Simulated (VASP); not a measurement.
Set up this calculation in VASP 6.6.1, as the native input.

```yaml
Task: relaxation of cell and atoms
Functional: PBEsol
Potentials_or_basis: VASP PAW PBE potentials, release 64 (Hf_pv, N)
Cutoff: 600 eV
k_mesh: 10 × 10 × 10
Occupations: fermi-dirac, width 0.05 eV
Spin: no spin polarisation
Target_pressure: 20 GPa
Dipole_correction: no
Further_INCAR_settings: ALGO = Normal; EDIFF = 1e-07; IBRION = 2; EDIFFG = -0.005; NSW = 80; ISIF = 3
```

The structure of HfN lies in POSCAR:

```
HfN
1.0
    0.0000000000      2.2560000000      2.2560000000
    2.2560000000      0.0000000000      2.2560000000
    2.2560000000      2.2560000000      0.0000000000
Hf N
1 1
Direct
    0.0000000000      0.0000000000      0.0000000000
    0.5000000000      0.5000000000      0.5000000000
```

One way to write it, as run:

INCAR

```
SYSTEM = HfN
PREC = Accurate
ENCUT = 600
EDIFF = 1E-7
ISMEAR = -1
SIGMA = 0.05
LREAL = .False.
LASPH = .True.
NELM = 120
ALGO = Normal
ISIF = 3
LWAVE = .False.
LCHARG = .False.
GGA = PS
IBRION = 2
NSW = 80
EDIFFG = -0.005
PSTRESS = 200.0
GGA_COMPAT = .False.
NELMIN = 4
```

KPOINTS

```
Automatic mesh
0
Gamma
  10 10 10
  0 0 0
```

Potentials or basis: VASP PAW PBE potentials, release 64 (Hf_pv, N).

The run is started by

```console
$ cat potpaw_PBE.64/Hf_pv/POTCAR potpaw_PBE.64/N/POTCAR > POTCAR
$ mpirun -np 1 vasp_std > vasp.out
```

It gave:

| Quantity | Value |
| --- | --- |
| Relaxed volume | 10.65 Å³/atom |
| Relaxed cell | a = 3.112 Å, b = 3.112 Å, c = 3.112 Å, α = 60.00°, β = 60.00°, γ = 60.00° |
| Space group after relaxing (to 0.1 Å) | Fm-3m (No. 225) |
| Energy change on relaxing (the run minimises the enthalpy) | +36.8 meV/atom |
| Ionic steps | 7 |
| Pressure after relaxing | 20.0 GPa |
| Band gap on the k mesh | zero (an odd number of electrons rules out a gap without spin polarisation) |

Caveat: the cell is relaxed towards a set pressure, so the run minimises the enthalpy, not the energy; the PAW data sets were made with another functional, which shifts forces and pressure a little; spin-orbit coupling is left out, which moves the levels of the heavy elements; an odd number of electrons without spin polarisation forces a metal; a magnetic or distorted state may lie lower.

Wall time 110 s on 1 thread of Intel Xeon 8259CL (shared host), peak memory 0.18 GiB.
